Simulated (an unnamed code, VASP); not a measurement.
## PtSe2 in VASP and in the unnamed code

```
CELL_PARAMETERS angstrom
3.77215 0.00000 0.00000
-1.88608 3.26678 0.00000
0.00000 0.00000 4.82120
ATOMIC_POSITIONS crystal
Pt 0.00000 0.00000 0.00000
Se 0.33333 0.66667 0.26538
Se 0.66667 0.33333 0.73462
```

Alike in both runs: functional PBE; dispersion D3(BJ); k mesh 10 × 10 × 8; occupations gaussian, width 0.05 eV; no spin polarisation.

The unnamed code relaxed the structure, and its values are those at the end. VASP's run is a single point on that final structure, the one shown.

|  | VASP | unnamed code |
| --- | --- | --- |
| version | VASP 6.6.1 | unnamed code |
| potentials or method | VASP PAW PBE potentials, release 64 (Pt, Se) | scalar-relativistic, plane waves, PAW |
| plane-wave cutoff (eV) | 520 | 420 |
| valence electrons in the cell | 22 | 50 |

```tsv
	VASP	unnamed code	unnamed code less VASP
gap on the k mesh at the Fermi level (eV)	none	none	-
pressure (GPa)	0.0	0.0	+0.03
```

A gap of «none» marks a metal or a gap that the smearing closes. VASP's potentials hold 22 valence electrons a cell and the unnamed code's 50, so a difference there can come from the potentials and not from the codes.

Neither program's run includes spin-orbit coupling.

Time and hardware:

- unnamed code: 77 s of wall time on 1 thread of an Intel Xeon at 2.7 GHz, started by `dft run input.yaml --threads 1 --pin off --max-ram 2560MiB --backend cpu --events-out ev --progress --plain --runs-dir out`.

Each run was timed once on a shared host, so it is rough. The unnamed code's time covers its whole relaxation, of 7 steps. The unnamed code was a development build. These times show the scale of the cost.
